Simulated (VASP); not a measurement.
# BiTe (R-3m) in VASP: elastic constants with PBEsol

Aim: the elastic constants of BiTe with PBEsol.

All numbers are computed with VASP 6.6.1; they aren't measurements. Logs are shortened: lines on timing, memory, paths and dates and some standing lists are left out, and cuts for length are marked.

## 1. The cell of the first run

Symmetry: R-3m, No. 166, trigonal system. The conventional cell has a = 4.845 Å, b = 4.845 Å, c = 9.952 Å, α = 90.00°, β = 90.00°, γ = 120.00°. Within 4.3 Å of Bi (site symmetry -3m) lie 6 Te at 3.25 Å. Te (site symmetry -3m) has 6 Bi at 3.25 Å within 4.3 Å.

## 2. Elastic constants, PBEsol

INCAR

```
  PREC = Accurate
  ENCUT = 600
  EDIFF = 1E-8
  ISMEAR = -1
  SIGMA = 0.05
  LREAL = F
  LASPH = T
  NELM = 100
  ALGO = Normal
  ISIF = 3
  LWAVE = F
  LCHARG = F
  GGA = PS
  NBANDS = 18
  IBRION = 6
  NFREE = 2
  POTIM = 0.015
  NSW = 1
```

KPOINTS

```
regular mesh
0
Gamma
  5 5 5
```

POSCAR

```
BiTe
1.0
    2.4227077728      1.3987509848      3.3172919545
   -2.4227077728      1.3987509848      3.3172919545
    0.0000000000     -2.7975019696      3.3172919545
Bi Te
1 1
Direct
    0.5000000000      0.5000000000      0.5000000000
    0.0000000000      0.0000000000      0.0000000000
```

Potentials or basis: VASP PAW PBE potentials, release 64 (Bi_d, Te).

Started as:

```console
cat potpaw_PBE.64/Bi_d/POTCAR potpaw_PBE.64/Te/POTCAR > POTCAR
mpirun -np 1 vasp_std > vasp.out
```

OUTCAR:

```text
PREC = Accurate
   ENCUT = 600
   EDIFF = 1E-8
   ISMEAR = -1
   LREAL = F
   LASPH = T
   NELM = 100
   ISIF = 3
   GGA = PS
   IBRION = 6
   NFREE = 2
   POTIM = 0.015
   NSW = 1

 ion  position               nearest neighbor table
   1  0.500  0.500  0.500-   2 3.25   2 3.25   2 3.25   2 3.25   2 3.25   2 3.25
   2  0.000  0.000  0.000-   1 3.25   1 3.25   1 3.25   1 3.25   1 3.25   1 3.25

  LATTYP: Found a trigonal (rhomboedric) cell.
 ALAT       =     4.3394058558
 COS(alpha) =     0.3765932224

  Lattice vectors:

 A1 = (   2.4227077728,   1.3987509848,   3.3172919545)
 A2 = (  -2.4227077728,   1.3987509848,   3.3172919545)
 A3 = (   0.0000000000,  -2.7975019696,   3.3172919545)

Analysis of symmetry for initial positions (statically):
=====================================================================
 Subroutine PRICEL returns:
 Original cell was already a primitive cell.

 Routine SETGRP: Setting up the symmetry group for a
 trigonal (rhombohedral) supercell.

 Subroutine GETGRP returns: Found 12 space group operations
 (whereof 12 operations were pure point group operations)
 out of a pool of 12 trial point group operations.

The static configuration has the point symmetry D_3d.

Analysis of symmetry for dynamics (positions and initial velocities):
=====================================================================
 Subroutine PRICEL returns:
 Original cell was already a primitive cell.

 Routine SETGRP: Setting up the symmetry group for a
 trigonal (rhombohedral) supercell.

 Subroutine GETGRP returns: Found 12 space group operations
 (whereof 12 operations were pure point group operations)
 out of a pool of 12 trial point group operations.

The dynamic configuration has the point symmetry D_3d.

 Subroutine INISYM returns: Found 12 space group operations
 (whereof 12 operations are pure point group operations),
 and found     1 'primitive' translations

----------------------------------------------------------------------------------------

                                     Primitive cell

  volume of cell :      67.4491

  direct lattice vectors                    reciprocal lattice vectors
     2.422707773  1.398750985  3.317291954     0.206380648  0.119153923  0.100483568
    -2.422707773  1.398750985  3.317291954    -0.206380648  0.119153923  0.100483568
     0.000000000 -2.797501970  3.317291954     0.000000000 -0.238307845  0.100483568

  length of vectors
     4.339405856  4.339405856  4.339405856     0.258626326  0.258626326  0.258626326

  position of ions in fractional coordinates (direct lattice)
     0.500000000  0.500000000  0.500000000
     0.000000000  0.000000000  0.000000000

  ion indices of the primitive-cell ions
   primitive index   ion index
                 1           1
                 2           2

----------------------------------------------------------------------------------------

 KPOINTS: regular mesh

Automatic generation of k-mesh.
 Grid dimensions read from file:
 generate k-points for:    5    5    5

 Generating k-lattice:

  Cartesian coordinates                     Fractional coordinates (reciprocal lattice)
     0.041276130  0.023830785  0.020096714     0.200000000 -0.000000000  0.000000000
    -0.041276130  0.023830785  0.020096714    -0.000000000  0.200000000  0.000000000
     0.000000000 -0.047661569  0.020096714     0.000000000  0.000000000  0.200000000

  Length of vectors
     0.051725265  0.051725265  0.051725265

  Shift w.r.t. Gamma in fractional coordinates (k-lattice)
     0.000000000  0.000000000  0.000000000

 Subroutine IBZKPT returns following result:
 ===========================================

 Found     19 irreducible k-points:

 Following reciprocal coordinates:
            Coordinates               Weight
  0.000000  0.000000  0.000000      1.000000
  0.200000 -0.000000  0.000000      6.000000
  0.400000 -0.000000  0.000000      6.000000
  0.200000  0.200000  0.000000      6.000000
  0.400000  0.200000  0.000000     12.000000
 -0.400000  0.200000 -0.000000     12.000000
[... 11 lines left out ...]
  0.400000  0.400000  0.400000      2.000000
 -0.400000  0.400000  0.400000      6.000000
   k-points           NKPTS =     19   k-points in BZ     NKDIM =     19   number of bands    NBANDS=     18
   number of dos      NEDOS =    301   number of ions     NIONS =      2
   total plane-waves  NPLWV =  46656
   dimension x,y,z NGX =    36 NGY =   36 NGZ =   36
   dimension x,y,z NGXF=    72 NGYF=   72 NGZF=   72
   ions per type =               1   1
   NGX,Y,Z   is equivalent  to a cutoff of  13.79, 13.79, 13.79 a.u.
   NGXF,Y,Z  is equivalent  to a cutoff of  27.58, 27.58, 27.58 a.u.
 SYSTEM =  unknown system
   PREC   = accura    normal or accurate (medium, high low for compatibility)
   ISTART =      0    job   : 0-new  1-cont  2-samecut
   ICHARG =      2    charge: 1-file 2-atom 10-const
   ISPIN  =      1    spin polarized calculation?
   LNONCOLLINEAR =      F non collinear calculations
   LSORBIT =      F    spin-orbit coupling
   LASPH  =      T    aspherical Exc in radial PAW
   ENCUT  =  600.0 eV  44.10 Ry    6.64 a.u.   8.67  8.67  8.67*2*pi/ulx,y,z
   NELM   =    100;   NELMIN=  2; NELMDL= -5     # of ELM steps
   EDIFF  = 0.1E-07   stopping-criterion for ELM
   LREAL  =      F    real-space projection
   EDIFFG = 0.1E-06   stopping-criterion for IOM
   NSW    =     61    number of steps for IOM
   IBRION =      6    ionic relax: 0-MD 1-quasi-New 2-CG
   NFREE  =      2    steps in history (QN), initial steepest desc. (CG)
   ISIF   =      3    stress and relaxation
   ISYM   =      2    0-nonsym 1-usesym 2-fastsym
   POTIM  = 0.0150    time-step for ionic-motion
   TEBEG  =    0.0;   TEEND  =   0.0 temperature during run
   PSTRESS=    0.0 pullay stress
   NELECT =      21.0000    total number of electrons
   NUPDOWN=      -1.0000    fix difference up-down
   EMIN   =  10.00;   EMAX   =-10.00  energy-range for DOS
   EFERMI =   0.00;   METHOD = LEGACY
   ISMEAR =    -1;   SIGMA  =   0.05  broadening in eV -4-tet -1-fermi 0-gaus
   EFERMI_NEDOS =   21; number of points for ismear=-14 and -15
   IALGO  =     38    algorithm
   IMIX   =      4    mixing-type and parameters
     AMIX     =   0.40;   BMIX     =  1.00
     AMIX_MAG =   1.60;   BMIX_MAG =  1.00
  volume/ion in A,a.u.               =      33.72       227.58
  Fermi-wavevector in a.u.,A,eV,Ry     =   1.109573  2.096789 16.750837  1.231152
  Thomas-Fermi vector in A             =   2.246114
   LORBIT       =      0    0 simple, 1 ext, 2 COOP (PROOUT), +10 PAW based schemes
   GGA     = PS    functional components
   LHFCALC =     F    Hartree Fock is set to
   AEXX    =    0.0000 exact exchange contribution
   IVDW    =     0    specifies the selected vdW correction
   LEPSILON=     F    determine dielectric tensor
   LRPA    =     F    only Hartree local field effects (RPA)
 finite differences with symmetry
 non-spin polarized calculation
  energy-cutoff  :      600.00
  volume of cell :       67.45
 maximum number of plane-waves:      2273
   NGX = 17   NGY = 17   NGZ = 17

--------------------------------------- Ionic step        1  -------------------------------------------

 number of electron      21.0000005 magnetization

 Free energy of the ion-electron system (eV)
  ---------------------------------------------------
  ext. energy  EPLUGINS =         0.00000000
  ---------------------------------------------------
  free energy    TOTEN  =        -7.98194210 eV

  energy without entropy =       -7.96881305  energy(sigma->0) =       -7.97537757

------------------------ aborting loop because EDIFF is reached ----------------------------------------

  FORCE on cell =-STRESS in cart. coord.  units (eV):
  Direction    XX          YY          ZZ          XY          YZ          ZX
  --------------------------------------------------------------------------------------
  -------------------------------------------------------------------------------------
  Total       -1.1182170     -1.1182170     -0.9743386      0.0000000      0.0000000      0.0000000
  in kB      -26.5619714    -26.5619714    -23.1443029      0.0000000      0.0000000      0.0000000
  external PRESSURE =     -25.4227486 kB  Pullay stress =       0.0000000 kB
[... 89 lines left out ...]
  FREE ENERGIE OF THE ION-ELECTRON SYSTEM (eV)
  ---------------------------------------------------
  free  energy   TOTEN  =        -7.9949255624 eV

  energy  without entropy=       -7.9821474163  energy(sigma->0) =       -7.98853649

[... ionic steps 4 to 18 ...]

--------------------------------------- Ionic step       19  -------------------------------------------

 number of electron      21.0000005 magnetization

------------------------ aborting loop because EDIFF is reached ----------------------------------------
[... 67 lines left out ...]
--------------------------------------- Ionic step       21  -------------------------------------------

 number of electron      21.0000005 magnetization

 Free energy of the ion-electron system (eV)
  ---------------------------------------------------
  ext. energy  EPLUGINS =         0.00000000
  ---------------------------------------------------
  free energy    TOTEN  =        -7.98170727 eV

  energy without entropy =       -7.96857215  energy(sigma->0) =       -7.97513971

 E-fermi :   6.4315     XC(G=0):  -9.6329

 val. band max:        6.4201414800   @ k =  -0.4000   0.4000   0.4000
 cond. band min:       6.4430820368   @ k =  -0.2000   0.2000   0.0000
 fundamental gap:      0.0229405569
 Fermi energy:         6.4314715327

 k-point     1 :       0.0000    0.0000    0.0000
  band No.  band energies     occupation
      1     -16.6156      2.00000
      2     -16.6156      2.00000
      3     -16.6072      2.00000
      4     -16.6048      2.00000
      5     -16.6048      2.00000
      6      -6.9832      2.00000
[... 417 lines left out ...]
  FREE ENERGIE OF THE ION-ELECTRON SYSTEM (eV)
  ---------------------------------------------------
  free  energy   TOTEN  =        -7.9817072740 eV

  energy  without entropy=       -7.9685721494  energy(sigma->0) =       -7.97513971

 INTERNAL STRAIN TENSORS FROM STRAINED CELLS
 ============================================

 INTERNAL STRAIN TENSOR FOR ION    1 for displacements in x,y,z  (eV/Angst):
          X           Y           Z          XY          YZ          ZX
  --------------------------------------------------------------------------------
  x    -0.00000    -0.00000    -0.00000     0.00000     0.00000     0.00000
  y    -0.00000    -0.00000     0.00000     0.00000     0.00000    -0.00000
  z     0.00000    -0.00000     0.00000    -0.00000     0.00000     0.00000

 INTERNAL STRAIN TENSORS FROM DISPLACED ATOMS
 ============================================

 INTERNAL STRAIN TENSOR FOR ION    1 for displacements in x,y,z  (eV/Angst):
          X           Y           Z          XY          YZ          ZX
  --------------------------------------------------------------------------------
  x     0.00000     0.00000     0.00000     0.00000     0.00000     0.00000
  y     0.00000     0.00000     0.00000     0.00000     0.00000     0.00000
  z     0.00000     0.00000     0.00000     0.00000     0.00000     0.00000

 INTERNAL STRAIN TENSOR FOR ION    2 for displacements in x,y,z  (eV/Angst):
          X           Y           Z          XY          YZ          ZX
  --------------------------------------------------------------------------------
  x     0.00000     0.00000     0.00000     0.00000     0.00000     0.00000
  y     0.00000     0.00000     0.00000     0.00000     0.00000     0.00000
  z     0.00000     0.00000     0.00000     0.00000     0.00000     0.00000

 Eigenvectors and eigenvalues of the dynamical matrix
 ----------------------------------------------------

   1 f  =    2.594608 THz    16.302404 2PiTHz   86.546812 cm-1    10.730432 meV
             X         Y         Z           dx          dy          dz
      0.000000  0.000000  4.975938     0.000000   -0.617577   -0.000000
      0.000000  0.000000  0.000000    -0.000000    0.786510    0.000000
[... 21 lines left out ...]
   6 f/i=    0.006132 THz     0.038526 2PiTHz    0.204528 cm-1     0.025358 meV
             X         Y         Z           dx          dy          dz
      0.000000  0.000000  4.975938    -0.556150    0.556144    0.000000
      0.000000  0.000000  0.000000    -0.436696    0.436691    0.000000

--------------------------------------------------------------------------------------------------------

 ELASTIC MODULI CONTR FROM IONIC RELAXATION (kBar)
 Direction    XX          YY          ZZ          XY          YZ          ZX
 --------------------------------------------------------------------------------
 XX           0.0000      0.0000      0.0000      0.0000      0.0000      0.0000
 YY           0.0000      0.0000      0.0000      0.0000      0.0000      0.0000
 ZZ           0.0000      0.0000      0.0000      0.0000      0.0000      0.0000
 XY           0.0000      0.0000      0.0000      0.0000      0.0000      0.0000
 YZ           0.0000      0.0000      0.0000      0.0000      0.0000      0.0000
 ZX           0.0000      0.0000      0.0000      0.0000      0.0000      0.0000
 --------------------------------------------------------------------------------

 TOTAL ELASTIC MODULI (kBar)
 Direction    XX          YY          ZZ          XY          YZ          ZX
 --------------------------------------------------------------------------------
 XX         823.3171    356.1086    358.0775      0.0000   -243.2597     -0.0000
 YY         356.1086    823.3171    358.0775      0.0000    243.2597      0.0000
 ZZ         358.0775    358.0775    344.1135      0.0000      0.0000      0.0000
 XY           0.0000     -0.0000      0.0000    233.6043      0.0000   -243.2597
 YZ        -243.2597    243.2597      0.0000      0.0000    384.8859      0.0000
 ZX           0.0000      0.0000      0.0000   -243.2597      0.0000    384.8859
 --------------------------------------------------------------------------------
```

Wall time 8.8 min (1 thread of Intel Xeon Platinum 8488C (Sapphire Rapids), shared host); peak memory 0.37 GiB.

Results:

| Quantity | Value |
| --- | --- |
| Voigt bulk modulus | 43 GPa |
| Highest phonon frequency at Γ, LO-TO splitting left out | 87 cm⁻¹ |

Phonon frequencies in cm⁻¹ (negative: imaginary):
```
              q point     frequencies
(0.000, 0.000, 0.000)  0 0 0 85 87 87
```

Elastic tensor in Voigt notation (GPa, in the Cartesian axes of the cell as first typed):
```
 80  33  33 -24   0   0
 33  80  33  24   0   0
 33  33  32   0   0   0
-24  24   0  38   0   0
  0   0   0   0  38 -24
  0   0   0   0 -24  23
```

Clamped-ion elastic tensor (GPa):
```
 80  33  33 -24   0   0
 33  80  33  24   0   0
 33  33  32   0   0   0
-24  24   0  38   0   0
  0   0   0   0  38 -24
  0   0   0   0 -24  23
```

Note on the elastic constants: the cell is under a tension of 2.5 GPa (a pressure of −2.5 GPa), the mean of the first three numbers on the first "in kB" line of OUTCAR. VASP's IBRION = 6 tables leave the pressure out of the nine constants of the upper-left block (C11, C12, …, C33). This is a convention, and it matters only for a stressed cell: the moduli and the test of stability need the slopes of stress against strain, which include it. So 2.5 GPa was taken from those nine, and the others, such as C44, are unchanged. That makes C11 80 GPa in place of 82, and the Voigt bulk modulus 43 GPa in place of 46. The table in the OUTCAR excerpt is as VASP printed it.

Caveat: the cell is under stress, which shifts elastic constants; the PAW data sets were made with another functional, which shifts forces and pressure a little; spin-orbit coupling is left out, which moves the levels of the heavy elements.
